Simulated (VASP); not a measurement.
Write the native input for VASP 6.6.1 that does the following.

* Task: single point
* Functional: PBEsol
* Potentials or basis: VASP PAW PBE potentials, release 64 (Ga_d, Sb)
* Cutoff: 500 eV
* k mesh: 10 × 10 × 10
* Occupations: gaussian, width 0.1 eV
* Spin: no spin polarisation
* Dipole correction: no
* Further INCAR settings: ALGO = Normal; EDIFF = 1e-06; NBANDS = 16

The structure of GaSb lies in POSCAR:

```
GaSb
1.0
    0.0000000000      3.0423198733      3.1015054967
    3.0423198733      0.0000000000      3.1015054967
    3.0423198733      3.0423198733      0.0000000000
Ga Sb
1 1
Direct
    0.0000000000      0.0000000000      0.0000000000
    0.2500000000      0.2500000000      0.2500000000
```

This cell differs from its parent crystal: strained cell.

One way to write it, as run:

INCAR

```
PREC = Accurate ; ENCUT = 500
EDIFF = 1E-6 ; ISMEAR = 0
SIGMA = 0.1 ; LREAL = F
LASPH = T ; NELM = 120
ALGO = Normal ; ISIF = 2
LWAVE = F ; LCHARG = F
GGA = PS ; NBANDS = 16
GGA_COMPAT = F
```

KPOINTS

```
regular mesh
0
Gamma
  10 10 10
```

Potentials or basis: VASP PAW PBE potentials, release 64 (Ga_d, Sb).

Run with:

```sh
$ cat potpaw_PBE.64/Ga_d/POTCAR potpaw_PBE.64/Sb/POTCAR > POTCAR
$ mpirun -np 1 vasp_std > vasp.out
```

It gave:

* Pressure: -0.2 GPa
* Band gap on the k mesh: zero (filled and empty bands touch)

Caveat: the cell differs from its parent crystal (strained cell); semilocal functionals underestimate gaps, and a narrow one can read as zero; the PAW data sets were made with another functional, which shifts forces and pressure a little; spin-orbit coupling is left out, which moves the levels of the heavy elements.

It used 46 s of CPU time on 1 thread of Intel Xeon 8481C, on a shared host.
